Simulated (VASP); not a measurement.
# Cu3B (Fm-3m) in VASP: relaxation of cell and atoms with PBE

Aim: the relaxation of cell and atoms of Cu3B with PBE.

Everything below comes from runs of VASP 6.6.1. Logs are shortened: lines on timing, memory, paths and dates and some standing lists are left out, and cuts for length are marked.

## (1) The cell of the first run

The structure is cubic, space group Fm-3m (No. 225). The conventional cell has a = 5.979 Å, b = 5.979 Å, c = 5.979 Å, α = 90.00°, β = 90.00°, γ = 90.00°. Cu (site symmetry -43m) has 10 Cu at 2.59 to 2.99 Å and 4 B at 2.59 Å within 3.4 Å. Within 3.4 Å of Cu (site symmetry m-3m) lie 8 Cu at 2.59 Å and 6 B at 2.99 Å. Within 3.4 Å of B (site symmetry m-3m) lie 14 Cu at 2.59 to 2.99 Å.

The cell was generated, and may not be a known phase.

## (2) Relaxation of cell and atoms, PBE

Contents of INCAR:

```
SYSTEM = Cu3B
  ALGO = Normal
  EDIFF = 1E-7
  EDIFFG = -0.08
  ENCUT = 600
  GGA = PE
  GGA_COMPAT = .FALSE.
  IBRION = 2
  ISIF = 3
  ISMEAR = 0
  LASPH = .TRUE.
  LCHARG = .FALSE.
  LREAL = .FALSE.
  LWAVE = .FALSE.
  NELM = 120
  NELMIN = 4
  NSW = 36
  PREC = Accurate
  SIGMA = 0.2
```

Contents of KPOINTS:

```
k-points
0
G
  6 6 6
  0 0 0
```

Contents of POSCAR:

```
Cu3B
1.0
    0.0000000000      2.9892836900      2.9892836900
    2.9892836900      0.0000000000      2.9892836900
    2.9892836900      2.9892836900      0.0000000000
Cu B
3 1
Direct
    0.2500000000      0.2500000000      0.2500000000
    0.0000000000      0.0000000000      0.0000000000
    0.7500000000      0.7500000000      0.7500000000
    0.5000000000      0.5000000000      0.5000000000
```

Potentials or basis: VASP PAW PBE potentials, release 64 (Cu, B).

Run with:

```sh
$ cat potpaw_PBE.64/Cu/POTCAR potpaw_PBE.64/B/POTCAR > POTCAR
$ mpirun -np 1 vasp_std > vasp.out
```

OUTCAR:

```text
SYSTEM = Cu3B
   EDIFF = 1E-7
   EDIFFG = -0.08
   ENCUT = 600
   GGA = PE
   IBRION = 2
   ISIF = 3
   ISMEAR = 0
   LASPH = .TRUE.
   LREAL = .FALSE.
   NELM = 120
   NELMIN = 4
   NSW = 36
   PREC = Accurate

 ion  position               nearest neighbor table
   1  0.250  0.250  0.250-   2 2.59   2 2.59   2 2.59   2 2.59
   2  0.000  0.000  0.000-   3 2.59   3 2.59   3 2.59   1 2.59   1 2.59   1 2.59   3 2.59   1 2.59

   3  0.750  0.750  0.750-   2 2.59   2 2.59   2 2.59   2 2.59
   4  0.500  0.500  0.500-

  LATTYP: Found a face centered cubic cell.
 ALAT       =     5.9785673800

  Lattice vectors:

 A1 = (   0.0000000000,   2.9892836900,   2.9892836900)
 A2 = (   2.9892836900,   0.0000000000,   2.9892836900)
 A3 = (   2.9892836900,   2.9892836900,   0.0000000000)

Analysis of symmetry for initial positions (statically):
=====================================================================
 Subroutine PRICEL returns:
 Original cell was already a primitive cell.

 Routine SETGRP: Setting up the symmetry group for a
 face centered cubic supercell.

 Subroutine GETGRP returns: Found 48 space group operations
 (whereof 48 operations were pure point group operations)
 out of a pool of 48 trial point group operations.

The static configuration has the point symmetry O_h .

Analysis of symmetry for dynamics (positions and initial velocities):
=====================================================================
 Subroutine PRICEL returns:
 Original cell was already a primitive cell.

 Routine SETGRP: Setting up the symmetry group for a
 face centered cubic supercell.

 Subroutine GETGRP returns: Found 48 space group operations
 (whereof 48 operations were pure point group operations)
 out of a pool of 48 trial point group operations.

The dynamic configuration has the point symmetry O_h .

 Subroutine INISYM returns: Found 48 space group operations
 (whereof 48 operations are pure point group operations),
 and found     1 'primitive' translations

----------------------------------------------------------------------------------------

                                     Primitive cell

  volume of cell :      53.4234

[... 68 lines left out ...]
   dimension x,y,z NGX =    36 NGY =   36 NGZ =   36
   dimension x,y,z NGXF=    72 NGYF=   72 NGZF=   72
   ions per type =               3   1
   NGX,Y,Z   is equivalent  to a cutoff of  14.16, 14.16, 14.16 a.u.
   NGXF,Y,Z  is equivalent  to a cutoff of  28.31, 28.31, 28.31 a.u.
 SYSTEM =  Cu3B
   PREC   = accura    normal or accurate (medium, high low for compatibility)
   ISTART =      0    job   : 0-new  1-cont  2-samecut
   ICHARG =      2    charge: 1-file 2-atom 10-const
   ISPIN  =      1    spin polarized calculation?
   LNONCOLLINEAR =      F non collinear calculations
   LSORBIT =      F    spin-orbit coupling
   LASPH  =      T    aspherical Exc in radial PAW
   ENCUT  =  600.0 eV  44.10 Ry    6.64 a.u.   8.44  8.44  8.44*2*pi/ulx,y,z
   NELM   =    120;   NELMIN=  4; NELMDL= -5     # of ELM steps
   EDIFF  = 0.1E-06   stopping-criterion for ELM
   LREAL  =      F    real-space projection
   EDIFFG = -.8E-01   stopping-criterion for IOM
   NSW    =     36    number of steps for IOM
   IBRION =      2    ionic relax: 0-MD 1-quasi-New 2-CG
   NFREE  =      1    steps in history (QN), initial steepest desc. (CG)
   ISIF   =      3    stress and relaxation
   ISYM   =      2    0-nonsym 1-usesym 2-fastsym
   POTIM  = 0.5000    time-step for ionic-motion
   TEBEG  =    0.0;   TEEND  =   0.0 temperature during run
   PSTRESS=    0.0 pullay stress
   NELECT =      36.0000    total number of electrons
   NUPDOWN=      -1.0000    fix difference up-down
   EMIN   =  10.00;   EMAX   =-10.00  energy-range for DOS
   EFERMI =   0.00;   METHOD = LEGACY
   ISMEAR =     0;   SIGMA  =   0.20  broadening in eV -4-tet -1-fermi 0-gaus
   EFERMI_NEDOS =   21; number of points for ismear=-14 and -15
   IALGO  =     38    algorithm
   IMIX   =      4    mixing-type and parameters
     AMIX     =   0.40;   BMIX     =  1.00
     AMIX_MAG =   1.60;   BMIX_MAG =  1.00
  volume/ion in A,a.u.               =      13.36        90.13
  Fermi-wavevector in a.u.,A,eV,Ry     =   1.435264  2.712256 28.027777  2.059983
  Thomas-Fermi vector in A             =   2.554582
   LORBIT       =      0    0 simple, 1 ext, 2 COOP (PROOUT), +10 PAW based schemes
   GGA     = PE    functional components
   LHFCALC =     F    Hartree Fock is set to
   AEXX    =    0.0000 exact exchange contribution
   IVDW    =     0    specifies the selected vdW correction
   LEPSILON=     F    determine dielectric tensor
   LRPA    =     F    only Hartree local field effects (RPA)
 conjugate gradient relaxation of ions
 non-spin polarized calculation
 Gauss-broadening in eV      SIGMA  =   0.20
  energy-cutoff  :      600.00
  volume of cell :       53.42
 maximum number of plane-waves:      1807
 NGX is ok and might be reduce to    36

--------------------------------------- Ionic step        1  -------------------------------------------

 number of electron      35.9999973 magnetization

 Free energy of the ion-electron system (eV)
  ---------------------------------------------------
  ext. energy  EPLUGINS =         0.00000000
  ---------------------------------------------------
  free energy    TOTEN  =       -15.06816254 eV

  energy without entropy =      -15.03283256  energy(sigma->0) =      -15.05049755

------------------------ aborting loop because EDIFF is reached ----------------------------------------

  FORCE on cell =-STRESS in cart. coord.  units (eV):
  Direction    XX          YY          ZZ          XY          YZ          ZX
  --------------------------------------------------------------------------------------
  -------------------------------------------------------------------------------------
  Total       -7.4211118     -7.4211118     -7.4211118     -0.0000000     -0.0000000     -0.0000000
  in kB     -222.5605388   -222.5605388   -222.5605388     -0.0000000     -0.0000000     -0.0000000
  external PRESSURE =    -222.5605388 kB  Pullay stress =       0.0000000 kB
[... 63 lines left out ...]
--------------------------------------- Ionic step        3  -------------------------------------------

 number of electron      36.0000005 magnetization

 Free energy of the ion-electron system (eV)
  ---------------------------------------------------
  ext. energy  EPLUGINS =         0.00000000
  ---------------------------------------------------
  free energy    TOTEN  =       -16.10444048 eV

  energy without entropy =      -16.07614877  energy(sigma->0) =      -16.09029462

 E-fermi :   8.0856     XC(G=0): -12.7802

 val. band max:        8.0788661376   @ k =  -0.1667   0.1667   0.0000
 cond. band min:       8.1459006276   @ k =   0.5000   0.1667   0.0000
 fundamental gap:      0.0670344900
 Fermi energy:         8.0855587114

 k-point     1 :       0.0000    0.0000    0.0000
  band No.  band energies     occupation
      1      -3.2770      2.00000
      2       3.1295      2.00000
      3       3.1295      2.00000
      4       3.1295      2.00000
      5       3.2439      2.00000
      6       3.2439      2.00000
[... 420 lines left out ...]
  FREE ENERGIE OF THE ION-ELECTRON SYSTEM (eV)
  ---------------------------------------------------
  free  energy   TOTEN  =       -16.1044404825 eV

  energy  without entropy=      -16.0761487661  energy(sigma->0) =      -16.09029462

 reached required accuracy - stopping structural energy minimisation
```

OSZICAR:

```text
N       E                     dE             d eps       ncg     rms          rms(c)
DAV:   1     0.260855865276E+03    0.26086E+03   -0.18311E+04   704   0.287E+03
DAV:   2     0.455372402459E+00   -0.26040E+03   -0.25495E+03   704   0.412E+02
DAV:   3    -0.179564635885E+02   -0.18412E+02   -0.17476E+02   992   0.156E+02
[... 38 lines left out ...]
DAV:   7    -0.161044166598E+02    0.25729E-03   -0.17815E-03  1066   0.188E+00    0.208E-02
DAV:   8    -0.161044385681E+02   -0.21908E-04   -0.18697E-04  1034   0.333E-01    0.142E-02
DAV:   9    -0.161044405660E+02   -0.19979E-05   -0.10631E-05  1120   0.124E-01    0.508E-03
DAV:  10    -0.161044404810E+02    0.85036E-07   -0.32325E-06  1084   0.409E-02    0.606E-04
DAV:  11    -0.161044404825E+02   -0.15025E-08   -0.21070E-07   506   0.121E-02
   3 F= -.16104440E+02 E0= -.16090295E+02  d E =-.103628E+01
```

CONTCAR:

```text
Cu3B
   1.00000000000000
    -0.0000000000000000    2.7548897510160764    2.7548897510160764
     2.7548897510160768   -0.0000000000000000    2.7548897510160764
     2.7548897510160768    2.7548897510160764   -0.0000000000000000
  Cu              B
     3     1
Direct
     0.2500000000000000    0.2500000000000000    0.2500000000000000
     0.0000000000000000    0.0000000000000000    0.0000000000000000
     0.7500000000000000    0.7500000000000000    0.7500000000000000
     0.5000000000000000    0.5000000000000000    0.5000000000000000

  0.00000000E+00  0.00000000E+00  0.00000000E+00
  0.00000000E+00  0.00000000E+00  0.00000000E+00
  0.00000000E+00  0.00000000E+00  0.00000000E+00
  0.00000000E+00  0.00000000E+00  0.00000000E+00
```

Run time: 92 s. Hardware: 1 thread of Intel Xeon 8481C, shared host; peak memory 0.22 GiB.

What came out:

```
Free energy                           : -16.1044 eV
Relaxed volume                        : 10.45 Å³/atom
Relaxed cell                          : a = 3.896 Å, b = 3.896 Å, c = 3.896 Å, α = 60.00°, β = 60.00°, γ = 60.00°
Space group after relaxing (to 0.1 Å) : Fm-3m (No. 225)
Energy gained by relaxing             : 259.1 meV/atom
Ionic steps                           : 3
Pressure after relaxing               : 0.1 GPa
Band gap on the k mesh                : zero (bands 18 and 19 overlap by 4.08 eV)
```

Step by step:
| step | energy change (eV) | largest force (eV/Å) | pressure (GPa) | volume (Å³) |
| --- | --- | --- | --- | --- |
| 1 | 0.0000 | 0.0000 | -22.26 | 53.42 |
| 2 | -1.0057 | 0.0000 | 6.80 | 40.32 |
| 3 | -1.0363 | 0.0000 | 0.07 | 41.82 |

Final structure:
```yaml
crystal:
  lattice:
    - [0.00000, 2.75489, 2.75489]
    - [2.75489, 0.00000, 2.75489]
    - [2.75489, 2.75489, 0.00000]
  atoms:
    - { symbol: Cu, position: [0.25000, 0.25000, 0.25000] }
    - { symbol: Cu, position: [0.00000, 0.00000, 0.00000] }
    - { symbol: Cu, position: [0.75000, 0.75000, 0.75000] }
    - { symbol: B, position: [0.50000, 0.50000, 0.50000] }
```

Levels at points of the mesh, in eV from the Fermi level:
```csv
k point,band 13,band 14,band 15,band 16,band 17,band 18,band 19,band 20,band 21,band 22
"(0.00, 0.00, 0.00)",-2.38,-2.38,-2.31,-2.31,2.23,2.23,2.23,2.25,5.66,5.66
"(0.50, 0.00, 0.00)",-2.43,-2.43,-2.27,-2.27,-1.98,1.75,1.75,2.74,4.21,4.21
"(0.50, 0.50, 0.00)",-2.53,-2.53,-2.41,-2.30,-2.08,-2.08,-1.85,1.96,3.78,8.44
```

Caveat: the volume moved by over 15 % at a fixed basis, so the end points are rough.

The gap in the log of VASP goes by the Fermi energy; the results here count the filled bands.